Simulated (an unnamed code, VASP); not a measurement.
## Zn in VASP and in the unnamed code

```
Zn
1.0
     2.66480    0.01999    0.00000
    -1.31509    2.29779    0.00000
     0.00000    0.00000    4.94670
Zn
2
Direct
  0.33333 0.66667 0.25000
  0.66667 0.33333 0.75000
```

Change from the starting cell: xy shear strain of +1.5 %, crystal datasets.

Alike in both runs: task electric field gradients; functional PBE; k mesh 18 × 18 × 8; occupations fermi-dirac, width 0.03 eV; no spin polarisation.

|  | VASP | unnamed code |
| --- | --- | --- |
| version | VASP 6.6.1 | unnamed code |
| potentials or method | VASP PAW PBE potentials, release 64 (Zn), cutoff 520 eV | all-electron PAW with datasets made for the crystal, scalar-relativistic |

```csv
,VASP,unnamed code,unnamed code less VASP
pressure (GPa),0.0,-0.3,-0.32
"traceless stress, the component that is largest in VASP (GPa)",0.60,0.71,+0.110
rms of the force components (eV/Å),0.004,0.004,+0.0007
size of Vzz on the site where it differs most (V/Å²),35.4,35.3,-0.09
```

Atom by atom the forces differ by 0.001 eV/Å (rms over components). The unnamed code ran all-electron here, and VASP with PAW potentials.
